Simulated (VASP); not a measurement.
Wanted: the native input for a VASP 6.6.1 run.

```yaml
Task: single point
Functional: PBE
Potentials_or_basis: VASP PAW PBE potentials, release 64 (Pb_d, F)
Cutoff: 520 eV
k_mesh: 8 × 8 × 8
Occupations: gaussian, width 0.01 eV
Spin: non-collinear spin, zero start, spin-orbit coupling
Starting_moments: "[[0.0, 0.0, 0.0], [0.0, 0.0, 0.0], [0.0, 0.0, 0.0]] μB"
Dipole_correction: no
Further_INCAR_settings: ALGO = Normal; EDIFF = 1e-07; NBANDS = 41
```

The structure of PbF2 lies in POSCAR:

```
PbF2
1.0
    0.0000000000      2.9458076056      2.9458076056
    2.9458076056      0.0000000000      2.9458076056
    2.9458076056      2.9458076056      0.0000000000
Pb F
1 2
Direct
    0.0000000000      0.0000000000      0.0000000000
    0.2500000000      0.2500000000      0.2500000000
    0.7500000000      0.7500000000      0.7500000000
```

These files were run (other wordings do the same):

INCAR

```
PREC     = Accurate       # precision mode
ENCUT    = 520            # plane-wave cutoff, eV
EDIFF    = 1E-7           # SCF threshold, eV
ISMEAR   = 0              # smearing method
SIGMA    = 0.01           # smearing width, eV
LREAL    = False          # projectors in reciprocal space
LASPH    = True           # aspherical terms in the spheres
NELM     = 150            # most SCF steps
ALGO     = Normal         # electronic algorithm
ISIF     = 2              # what is computed and relaxed
LWAVE    = False          # write WAVECAR
LCHARG   = False          # write CHGCAR
LNONCOLLINEAR= True           # non-collinear magnetism
MAGMOM   = 0 0 0 0 0 0 0 0 0 # initial moments
LORBIT   = 11             # projections on sites
LSORBIT  = True           # spin-orbit coupling
GGA_COMPAT= False        
LORBMOM  = True         
GGA      = PE             # functional
NBANDS   = 41             # bands
```

KPOINTS

```
Automatic mesh
0
Gamma
  8 8 8
```

Potentials or basis: VASP PAW PBE potentials, release 64 (Pb_d, F).

Command:

```bash
$ cat potpaw_PBE.64/Pb_d/POTCAR potpaw_PBE.64/F/POTCAR > POTCAR
$ mpirun -np 1 vasp_ncl > vasp.out
```

It gave:

- Pressure: 3.9 GPa
- Net moment: 0.00 μB per cell
- Valence electrons inside the program's atomic spheres: Pb 11.73; F 6.07

Caveat: the cell stands under pressure.

Run time: 100 s on 1 thread of AMD EPYC 7R13 Processor (Zen 3), on a shared host, peak memory 0.31 GiB.
